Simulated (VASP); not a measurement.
Wanted: the native input for a VASP 6.6.1 run.

* Task: single point
* Functional: pbesol exchange, pbe correlation
* Potentials or basis: VASP PAW PBE potentials, release 64 (Se)
* Cutoff: 400 eV
* k mesh: 7 × 7 × 6
* Occupations: fermi-dirac, width 0.01 eV
* Spin: collinear spin
* Starting moments: [0.5, -0.5, 0.5] μB
* Dipole correction: no
* k mesh for the DOS: 11 × 11 × 9
* Occupations for the DOS: tetrahedron
* Further INCAR settings: ALGO = Normal; EDIFF = 1e-06

Crystal: Se.

```xyz
3
Lattice="4.3662 0.0000 0.0000 -2.1831 3.7812 0.0000 0.0000 0.0000 4.9536" Properties=species:S:1:pos:R:3 pbc="T T T"
Se    1.6910    2.9289    0.0000
Se   -0.4921    0.8523    3.3024
Se    0.9841    0.0000    1.6512
```

These files were run (other wordings do the same):

POSCAR

```
Se
1.0
    4.3662000000      0.0000000000      0.0000000000
   -2.1831000000      3.7812401180      0.0000000000
    0.0000000000      0.0000000000      4.9536000000
Se
3
Direct
    0.7746000000      0.7746000000      0.0000000000
    0.0000000000      0.2254000000      0.6666666667
    0.2254000000      0.0000000000      0.3333333333
```

INCAR.step1

```
PREC = Accurate
ENCUT = 400
EDIFF = 1E-6
ISMEAR = -1
SIGMA = 0.01
LREAL = F
LASPH = T
NELM = 200
ALGO = Normal
ISIF = 2
LWAVE = F
LCHARG = T
ISPIN = 2
MAGMOM = 0.5 -0.5 0.5
GGA = LIBXC
LIBXC1 = GGA_X_PBE_SOL
LIBXC2 = GGA_C_PBE
NBANDS = 20
GGA_COMPAT = F
NEDOS = 2001
LORBIT = 11
```

KPOINTS.step1

```
Automatic mesh
0
Gamma
  7 7 6
```

INCAR.step2

```
PREC = Accurate
ENCUT = 400
EDIFF = 1E-6
ISMEAR = -5
SIGMA = 0.01
LREAL = F
LASPH = T
NELM = 200
ALGO = Normal
ISIF = 2
LWAVE = F
LCHARG = F
ISPIN = 2
MAGMOM = 0.5 -0.5 0.5
LORBIT = 11
GGA = LIBXC
LIBXC1 = GGA_X_PBE_SOL
LIBXC2 = GGA_C_PBE
NEDOS = 1001
ICHARG = 11
GGA_COMPAT = F
```

KPOINTS.step2

```
Automatic mesh
0
Gamma
  11 11 9
```

Potentials or basis: VASP PAW PBE potentials, release 64 (Se).

Run with:

```console
$ cat potpaw_PBE.64/Se/POTCAR > POTCAR
$ cp INCAR.step1 INCAR
$ cp KPOINTS.step1 KPOINTS
$ mpirun -np 1 vasp_std > vasp.out
$ cp INCAR.step2 INCAR
$ cp KPOINTS.step2 KPOINTS
$ mpirun -np 1 vasp_std > vasp.out
```

Results of the run:

```json
{
 "Net moment": "0.00 μB per cell",
 "Valence electrons inside the program's atomic spheres": "Se 3.74"
}
```

It took 2.1 min on 1 thread of AMD EPYC 9R45 96-Core Processor (Zen 5) (shared host), peak memory 0.37 GiB.
